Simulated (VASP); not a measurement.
## Mo13HS26 (a cell with a defect): single point with PBE

Mo13HS26 (a cell with a defect):

```xyz
40
Lattice="1.5926 6.4364 7.4383 -6.3704 -1.8390 7.4383 4.7778 -4.5974 7.4383" Properties=species:S:1:pos:R:3 pbc="T T T"
Mo   -3.1768   -1.8546    7.4250
Mo    0.0089    0.0003   22.3180
Mo    0.0121   -1.8482    7.4166
Mo    0.0124   -3.6927   14.8644
Mo   -1.5826    0.9116    7.4280
Mo   -1.5692   -0.9335   14.8164
Mo   -3.2142    1.8545   14.9276
Mo    3.1978   -1.8435    7.4181
Mo    1.6065    0.9192    7.4236
Mo    1.6075   -0.9320   14.8587
Mo    0.0024    3.6683    7.4416
Mo    0.0239    1.8232   14.8167
Mo    3.2021    1.8331   14.8657
S     3.2102    0.0027    8.9679
S     0.0143   -0.0122    8.9833
S     0.0001   -1.8403   16.4116
S     1.5821    2.7450    9.0192
S    -1.5724    0.9069   16.3775
S     0.0049    5.5135    9.0003
S     1.6037   -2.7599    8.9836
S    -1.5941    2.7476    8.9963
S     1.5919    0.9160   16.4119
S    -4.7721   -2.7453    9.0197
S    -1.5786   -2.7839    8.9677
S     4.7835   -2.7524    8.9938
S    -3.1733   -0.0140    8.9888
S    -3.1898   -1.8528   13.2850
S     0.0121   -0.0007    5.8632
S     0.0320   -1.8719   13.2882
S     1.6072    2.7658    5.8822
S    -1.4700    0.8478   13.1369
S     4.7975    0.9086   13.3153
S     1.6077   -2.7685    5.8576
S     3.2038   -1.8502   13.3024
S     1.6362    0.9040   13.2890
S    -3.1835    3.6596   13.3210
S     0.0108    3.6868   13.2851
S    -1.5796   -4.6124   13.3014
S    -3.1717   -0.0159    5.8655
H    -0.5937    0.3415   12.1554
```

This cell differs from its parent crystal: with an interstitial atom, then relaxed in part.

```yaml
Program: VASP 6.6.1
Task: single point
Functional: PBE
Potentials_or_basis: VASP PAW PBE potentials, release 64 (Mo_sv, S, H)
Cutoff: 520 eV
k_mesh: 2 × 2 × 2, shifted
Occupations: gaussian, width 0.01 eV
Spin: collinear spin
Dipole_correction: no
Further_INCAR_settings: LREAL = Auto; ALGO = Normal; EDIFF = 1e-06; NBANDS = 200
```

```yaml
Pressure: 0.1 GPa
Largest_force: 0.063 eV/Å
Band_gap_on_the_k_mesh: 0.46 eV
Net_moment: 1.00 μB per cell
Site_moments: Mo -0.01, +0.00, +0.01, +0.02, +0.52, -0.00 (each value once); S +0.01, +0.00, -0.00, +0.03 (each value once); H +0.06 μB
Valence_electrons_inside_the_program's_atomic_spheres: Mo 12.43, 12.44, 12.42 (each value once); S 3.70, 3.71 (each value once); H 0.56
```

Forces in eV/Å, atoms in the order of the input:
```
Mo   0.004 -0.003 -0.003
Mo  -0.001 -0.002 -0.003
Mo  -0.001  0.000  0.000
Mo   0.000  0.001 -0.002
Mo  -0.004 -0.003 -0.001
Mo   0.000 -0.008  0.009
Mo  -0.006  0.004  0.009
Mo   0.000 -0.001  0.000
Mo   0.004  0.000 -0.001
Mo   0.000  0.001 -0.003
Mo   0.001  0.002 -0.003
Mo   0.006  0.005  0.008
Mo  -0.001 -0.001  0.000
S    0.000  0.000 -0.011
S   -0.002  0.000 -0.011
S    0.001 -0.003 -0.013
S   -0.001  0.001 -0.010
S    0.001 -0.002 -0.010
S    0.000  0.000 -0.009
S    0.002  0.000 -0.013
S    0.003 -0.001 -0.012
S    0.002  0.000 -0.013
S    0.001  0.000 -0.011
S    0.000  0.001 -0.008
S    0.000  0.000 -0.011
S    0.001 -0.001 -0.010
S    0.003  0.002  0.010
S   -0.002 -0.001  0.011
S   -0.002 -0.001  0.014
S   -0.001  0.000  0.012
S    0.028 -0.016 -0.054
S    0.000  0.001  0.012
S    0.000  0.001  0.013
S   -0.001  0.000  0.014
S    0.000  0.003  0.013
S   -0.001  0.002  0.011
S   -0.001 -0.003  0.008
S    0.000  0.002  0.014
S    0.000  0.000  0.014
H   -0.031  0.018  0.039
```

Stress tensor (GPa, compression positive):
```
 0.23 -0.10  0.01
-0.10  0.11 -0.01
 0.01 -0.01 -0.16
```

Levels at points of the mesh, in eV from the valence-band top:
Spin up:
| k point | band 167 | band 168 | band 169 | band 170 | band 171 | band 172 | band 173 | band 174 |
| --- | --- | --- | --- | --- | --- | --- | --- | --- |
| (0.25, 0.25, 0.25) | -1.25 | -1.21 | -0.89 | 0.00 | 1.02 | 1.04 | 1.10 | 1.22 |
Spin down:
```
           k point  band 166  band 167  band 168  band 169  band 170  band 171  band 172  band 173
(0.25, 0.25, 0.25)     -1.24     -1.22     -1.19     -0.86      0.46      1.04      1.07      1.14
```

It took 2.9 min on 1 × NVIDIA H100 80GB with 1 thread of AMD EPYC 7R13 Processor (Zen 3) (shared host), peak memory 2.4 GiB.

Caveat: the cell differs from its parent crystal (with an interstitial atom, then relaxed in part).
